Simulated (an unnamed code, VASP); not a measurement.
# Zr: VASP beside the unnamed code

```
Zr
1.0
    -1.83846    2.23881    1.64002
     2.23881   -1.83846    1.64002
     3.68764    3.68764   -0.90677
Zr
2
Direct
  0.04160 0.95840 0.00000
  0.70840 0.29160 0.50000
```

Alike in both runs: task single point; functional r2SCAN; k mesh 13 × 13 × 7; occupations fermi-dirac, width 0.1 eV; no spin polarisation.

|  | VASP | unnamed code |
| --- | --- | --- |
| version | VASP 6.6.1 | unnamed code |
| potentials or method | VASP PAW PBE potentials, release 64 (Zr_sv) | plane waves (500 eV) with PAW, scalar-relativistic |
| plane-wave cutoff (eV) | 520 | 500 |
| valence electrons in the cell | 24 | 24 |

```tsv
	VASP	unnamed code	unnamed code less VASP
pressure (GPa)	-6.5	-6.5	+0.03
traceless stress, the component that is largest in VASP (GPa)	-0.11	-0.10	+0.006
```

VASP's potentials were made for PBE, not for r2SCAN.

How long it took:

|  | VASP | unnamed code |
| --- | --- | --- |
| wall time | not given | 62 s |
| run on | 1 core | 1 thread |
| processor | Intel Xeon 8259CL | Intel Xeon Platinum 8259CL (Skylake/Cascade Lake) |
| launch command | `mpirun -np 1 vasp_std > vasp.out` | `dft run input.yaml --threads 1 --pin off --max-ram 3584MiB --backend cpu --events-out ev --progress --plain --runs-dir out` |

Each run was timed once on a host shared with other jobs, which can slow it. A run may also have computed things that aren't shown. The unnamed code was a development build.
